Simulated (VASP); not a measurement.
Write the native input for VASP 6.6.1 that does the following.

| Item | Value |
| --- | --- |
| Task | relaxation of the atoms |
| Functional | PBE |
| Potentials or basis | VASP PAW PBE potentials, release 64 (Pd) |
| Cutoff | 520 eV |
| k mesh | 12 × 12 × 1 |
| Occupations | fermi-dirac, width 0.05 eV |
| Spin | no spin polarisation |
| Dipole correction | yes |
| Further INCAR settings | ALGO = Normal; EDIFF = 1e-06; IBRION = 2; EDIFFG = -0.01; NSW = 32 |

The structure of Pd lies in POSCAR:

```
Pd
1.0
    2.7888697466      0.0000000000      0.0000000000
    0.0000000000      2.7888697466      0.0000000000
    0.0000000000      0.0000000000     21.9161000000
Pd
4
Direct
    0.2500000000      0.2500000000      0.3670678680
    0.7500000000      0.7500000000      0.4554426021
    0.2500000000      0.2500000000      0.5445573986
    0.7500000000      0.7500000000      0.6329321308
```

One way to write it, as run:

INCAR

```
SYSTEM = Pd
PREC = Accurate
ENCUT = 520
EDIFF = 1E-6
ISMEAR = -1
SIGMA = 0.05
LREAL = .False.
LASPH = .True.
NELM = 100
ALGO = Normal
ISIF = 2
LWAVE = .False.
LCHARG = .False.
LDIPOL = .True.
IDIPOL = 3
DIPOL = 0.5 0.5 0.500
GGA = PE
IBRION = 2
NSW = 32
EDIFFG = -0.01
```

KPOINTS

```
Automatic mesh
0
Gamma
  12 12 1
  0 0 0
```

Potentials or basis: VASP PAW PBE potentials, release 64 (Pd).

Command:

```bash
$ cat potpaw_PBE.64/Pd/POTCAR > POTCAR
$ mpirun -np 1 vasp_std > vasp.out
```

It gave:

```yaml
Energy_gained_by_relaxing: 0.0 meV/atom
Ionic_steps: 2
Largest_force_after_relaxing: 0.008 eV/Å
Band_gap_on_the_k_mesh: zero (bands 20 and 21 overlap by 0.79 eV)
```

Wall time 4.3 min on 1 thread of Intel Xeon 8481C, on a shared host, peak memory 0.35 GiB.
